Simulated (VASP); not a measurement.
Here is a VASP 6.6.1 calculation.

Contents of INCAR:

```
PREC     = Accurate       # precision mode
ENCUT    = 520            # plane-wave cutoff, eV
EDIFF    = 1E-7           # SCF threshold, eV
ISMEAR   = 0              # smearing method
SIGMA    = 0.15           # smearing width, eV
LREAL    = False          # projectors in reciprocal space
LASPH    = True           # aspherical terms in the spheres
NELM     = 60             # most SCF steps
ALGO     = Fast           # electronic algorithm
ISIF     = 2              # what is computed and relaxed
LWAVE    = False          # write WAVECAR
LCHARG   = False          # write CHGCAR
GGA      = PS             # functional
NBANDS   = 36             # bands
```

File KPOINTS:

```
Automatic mesh
0
Gamma
  18 18 6
```

Contents of POSCAR:

```
Mo
1.0
   -1.5710000000      1.5710000000     -1.5710000000
   -1.5710000000     -1.5710000000      1.5710000000
    0.0000000000      8.4053203436      8.4053203436
Mo
4
Direct
    0.0000000000      0.0000000000      0.6541689995
    0.5000000000      0.5000000000      0.0934527142
    0.0000000000      0.0000000000      0.2803581427
    0.5000000000      0.5000000000      0.4672635711
```

Potentials or basis: VASP PAW PBE potentials, release 64 (Mo_sv).

Launch:

```sh
$ cat potpaw_PBE.64/Mo_sv/POTCAR > POTCAR
$ mpirun -np 1 vasp_std > vasp.out
```

Predict the largest force.

0.611 eV/Å.

What does it give for the band gap on the k mesh?

Zero (bands 28 and 29 overlap by 2.22 eV).

Forces in eV/Å, atoms in the order of the input:
```
Mo   0.000 -0.432 -0.432
Mo   0.000  0.432  0.432
Mo   0.000 -0.427 -0.427
Mo   0.000  0.427  0.427
```

Caveat: the cell differs from its parent crystal (the distance across one plane changed); the cell stands under tension; the PAW data sets were made with another functional, which shifts forces and pressure a little.

The PBEsol single point behind this (4 atoms in its input) took 13 min of wall time on one MPI rank of Intel Xeon 6975P-C (Granite Rapids). The host was shared, so the time is rough.
